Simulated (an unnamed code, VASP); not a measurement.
# One calculation of Al2Cu, two programs

```
CELL_PARAMETERS angstrom
-2.08818 2.08818 2.78098
2.08818 -2.08818 2.78098
2.08818 2.08818 -2.78098
ATOMIC_POSITIONS crystal
Al 0.75000 0.25000 0.50000
Al 0.25000 0.75000 0.50000
Cu 0.50000 0.50000 0.00000
```

Change from the starting cell: strain +0.030 along x and y, -0.030 along z, atoms carried along.

Alike in both runs: task single point; functional r2SCAN; k mesh 16 × 16 × 16; occupations gaussian, width 0.15 eV; no spin polarisation.

|  | VASP | unnamed code |
| --- | --- | --- |
| version | VASP 6.6.1 | unnamed code |
| potentials or method | VASP PAW PBE potentials, release 64 (Al, Cu) | scalar-relativistic, plane waves, PAW |
| plane-wave cutoff (eV) | 520 | 500 |
| valence electrons in the cell | 17 | 25 |

```tsv
	VASP	unnamed code	unnamed code less VASP
gap on the k mesh at the Fermi level (eV)	none	none	-
pressure (GPa)	-2.7	-2.7	+0.09
traceless stress, the component that is largest in VASP (GPa)	4.57	4.61	+0.040
```

VASP's potentials were made for PBE, not for r2SCAN. A gap of «none» marks a metal or a gap that the smearing closes. With one functional, cell and mesh, what is left measures potentials, basis and numerics. VASP's potentials hold 17 valence electrons a cell and the unnamed code's 25, so a difference there can come from the potentials and not from the codes.

How long it took:

|  | VASP | unnamed code |
| --- | --- | --- |
| wall time | not given | 19 s |
| run on | 1 core | 2 threads |
| processor | Intel Xeon 6975P-C (Granite Rapids) | Intel Xeon Platinum 8375C (Ice Lake) |
| launch command | `mpirun -np 1 vasp_std > vasp.out` | `dft run input.yaml --threads 2 --pin off --max-ram 5120MiB --backend cpu --events-out ev --progress --plain --runs-dir out` |

Each time is that of a single run on a host shared with other jobs, which can slow it. A run may also have computed things that aren't shown. The unnamed code was a development build.
